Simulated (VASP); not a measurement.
CdH, 4 atoms in the cell. The structure is hexagonal, space group P6_3/mmc (No. 194). The conventional cell has a = 3.642 Å, b = 3.642 Å, c = 4.710 Å, α = 90.00°, β = 90.00°, γ = 120.00°. Cd (site symmetry -6m2) has 6 H at 2.41 Å and 6 Cd at 3.16 Å within 3.2 Å. Within 3.1 Å of H (site symmetry -3m) lie 2 H at 2.36 Å and 6 Cd at 2.41 Å. 

- Program: VASP 6.6.1
- Task: single point
- Functional: PBE
- Potentials or basis: VASP PAW PBE potentials, release 64 (Cd, H)
- Cutoff: 520 eV
- k mesh: 18 × 18 × 8
- Occupations: gaussian, width 0.1 eV
- Spin: no spin polarisation
- Dipole correction: no
- Further INCAR settings: ALGO = Fast; EDIFF = 1e-06; NBANDS = 21

Potentials or basis: VASP PAW PBE potentials, release 64 (Cd, H).

Command:

```bash
$ cat potpaw_PBE.64/Cd/POTCAR potpaw_PBE.64/H/POTCAR > POTCAR
$ mpirun -np 1 vasp_std > vasp.out
```

Hardware: 1 thread of Oxide Virtual Turin-like Processor, on a shared host.

Problem. How long does it take, and how much memory?

Solution. Run time: 4.4 min on 1 thread of Oxide Virtual Turin-like Processor (shared host), peak memory 0.27 GiB. Counts: scf iterations 12, k points 185.
